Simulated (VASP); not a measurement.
TaRu: single point with LDA

TaRu:

```xyz
2
Lattice="3.1188 0.0000 0.0000 0.0000 3.1188 0.0000 0.0000 0.0000 3.1188" Properties=species:S:1:pos:R:3 pbc="T T T"
Ta    1.5594    1.5594    1.5594
Ru    0.0000    0.0000    0.0000
```

```
Program             : VASP 6.6.1
Task                : single point
Functional          : LDA
Potentials or basis : VASP PAW LDA potentials, release 64 (Ta_pv, Ru_pv)
Cutoff              : 500 eV
k mesh              : 10 × 10 × 10
Occupations         : fermi-dirac, width 0.05 eV
Spin                : no spin polarisation
```

```json
{
  "Pressure": "1.1 GPa",
  "Band gap on the k mesh": "zero (an odd number of electrons rules out a gap without spin polarisation)"
}
```

Levels at points of the mesh, in eV from the Fermi level:
```
           k point  band 10  band 11  band 12  band 13  band 14  band 15
(0.00, 0.00, 0.00)    -2.54    -2.54    -2.54     1.03     1.03     4.33
(0.50, 0.00, 0.00)    -2.63    -2.50    -2.50    -1.47    -0.10    -0.10
(0.00, 0.50, 0.00)    -2.63    -2.50    -2.50    -1.47    -0.10    -0.10
(0.00, 0.00, 0.50)    -2.63    -2.50    -2.50    -1.47    -0.10    -0.10
(0.50, 0.50, 0.00)    -4.38    -0.38     0.10     0.75     0.75     1.70
(0.00, 0.50, 0.50)    -4.38    -0.38     0.10     0.75     0.75     1.70
(0.50, 0.00, 0.50)    -4.38    -0.38     0.10     0.75     0.75     1.70
(0.50, 0.50, 0.50)    -3.15    -3.15    -3.15    -0.29    -0.29     4.50
```

Wall time 3.7 min on 1 thread of Intel Xeon 8481C, on a shared host, peak memory 0.38 GiB.

Caveat: spin-orbit coupling is left out, which moves the levels of the heavy elements.
